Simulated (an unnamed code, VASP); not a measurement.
## One calculation of Bi2Se3, two programs

File INCAR:

```
ALGO = Normal
EDIFF = 1E-8
ENCUT = 520
GGA = PE
ISIF = 2
ISMEAR = 0
LASPH = True
LCHARG = False
LEFG = True
LREAL = False
LWAVE = False
NBANDS = 32
NELM = 100
PREC = Accurate
SIGMA = 0.01
```

Contents of KPOINTS:

```
k-points
0
Gamma
  6 6 6
```

The input POSCAR:

```
Bi2Se3
1.0
    2.0936564881      1.2087731370     10.4340298002
   -2.0936564881      1.2087731370     10.4340298002
    0.0000000000     -2.4175462740     10.4340298002
Bi Se
2 3
Direct
    0.3955941717      0.3955941717      0.3955941717
    0.6044058283      0.6044058283      0.6044058283
    0.0000000000      0.0000000000      0.0000000000
    0.2210304551      0.2210304551      0.2210304551
    0.7789695449      0.7789695449      0.7789695449
```

Input for the unnamed code:

```yaml
crystal:
  lattice:
    - [2.0936564881, 1.208773137, 10.4340298002]
    - [-2.0936564881, 1.208773137, 10.4340298002]
    - [0.0, -2.417546274, 10.4340298002]
  atoms:
    - { symbol: Bi, position: [0.3955941717, 0.3955941717, 0.3955941717] }
    - { symbol: Bi, position: [0.6044058283, 0.6044058283, 0.6044058283] }
    - { symbol: Se, position: [0.0, 0.0, 0.0] }
    - { symbol: Se, position: [0.2210304551, 0.2210304551, 0.2210304551] }
    - { symbol: Se, position: [0.7789695449, 0.7789695449, 0.7789695449] }
basis:
  ecutwfc: 420
kpoints:
  mp_grid: { grid: [6, 6, 6] }
hamiltonian:
  xc: pbe
scf:
  occupations: { method: fixed }
output:
  forces: true
  stress: true
  eigenvalues: true
  efg: {}
checkpoint:
  read: start.run
  write: ck
  compress: false
  write_wavefunctions: false
  write_every: 100000
```

Alike in both runs: task electric field gradients; functional PBE; k mesh 6 × 6 × 6; no spin polarisation.

|  | VASP | unnamed code |
| --- | --- | --- |
| version | VASP 6.6.1 | unnamed code |
| potentials or method | VASP PAW PBE potentials, release 64 (Bi_d, Se) | scalar-relativistic, plane waves, PAW |
| plane-wave cutoff (eV) | 520 | 420 |
| occupations | gaussian, width 0.01 eV | fixed |
| valence electrons in the cell | 48 | 78 |

```tsv
	VASP	unnamed code	unnamed code less VASP
gap on the k mesh at the Fermi level (eV)	0.69	0.69	+0.003
least direct gap on the mesh (eV)	0.71	0.71	0.000
pressure (GPa)	0.0	0.0	-0.01
rms of the force components (eV/Å)	0.005	0.000	-0.0048
size of Vzz on the site where it differs most (V/Å²)	73.9	76.5	+2.66
```

Atom by atom the forces differ by 0.005 eV/Å (rms over components). VASP's potentials hold 48 valence electrons a cell and the unnamed code's 78, so a difference there can come from the potentials and not from the codes.

Spin-orbit coupling is off throughout.

Run times:

- unnamed code: 8.4 s of wall time on 2 threads of an Arm Neoverse V1, started by `dft run input.yaml --threads 2 --pin off --max-ram 6144MiB --backend cpu --events-out ev --progress --plain --runs-dir out`.

Each run was timed once on a shared host, so it is rough. A time includes anything else that the run computed. The unnamed code was a development build. These times show the scale of the cost.
